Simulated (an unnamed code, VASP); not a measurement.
One calculation of SnO2, two programs

```
Sn O
1.0
     4.78965    0.00000    0.00000
     0.00000    5.82410    0.00000
     0.00000    0.00000    5.30568
Sn O
4 8
Direct
  0.50000 0.66517 0.75000
  0.00000 0.83483 0.25000
  0.50000 0.33483 0.25000
  0.00000 0.16517 0.75000
  0.73016 0.60706 0.07816
  0.23016 0.89294 0.92184
  0.76984 0.89294 0.57816
  0.26984 0.60706 0.42184
  0.73016 0.39294 0.57816
  0.23016 0.10706 0.42184
  0.76984 0.10706 0.07816
  0.26984 0.39294 0.92184
```

Alike in both runs: functional PBE; k mesh 6 × 6 × 6; occupations gaussian, width 0.02 eV; no spin polarisation.

The unnamed code relaxed the structure, and its values are those at the end. VASP's run is a single point on that final structure, the one shown.

|  | VASP | unnamed code |
| --- | --- | --- |
| version | VASP 6.6.1 | unnamed code |
| potentials or method | VASP PAW PBE potentials, release 64 (Sn_d, O) | scalar-relativistic, plane waves, PAW |
| plane-wave cutoff (eV) | 600 | 420 |
| valence electrons in the cell | 104 | 104 |

|  | VASP | unnamed code | unnamed code less VASP |
| --- | --- | --- | --- |
| gap on the k mesh at the Fermi level (eV) | 0.98 | 1.00 | +0.012 |
| least direct gap on the mesh (eV) | 1.00 | 1.01 | +0.011 |
| pressure (GPa) | 0.4 | 0.0 | -0.42 |
| rms of the force components (eV/Å) | 0.007 | 0.001 | -0.0062 |

With one functional, cell and mesh, what is left measures potentials, basis and numerics.

Time and hardware:

- unnamed code: 158 s of wall time on 1 thread of an Arm Neoverse V1, started by `dft run input.yaml --threads 1 --pin off --max-ram 2560MiB --backend cpu --events-out ev --progress --plain --runs-dir out`.

Each time is that of a single run on a host shared with other jobs, which can slow it. The unnamed code's time covers its whole relaxation, of 4 steps. The unnamed code was a development build.
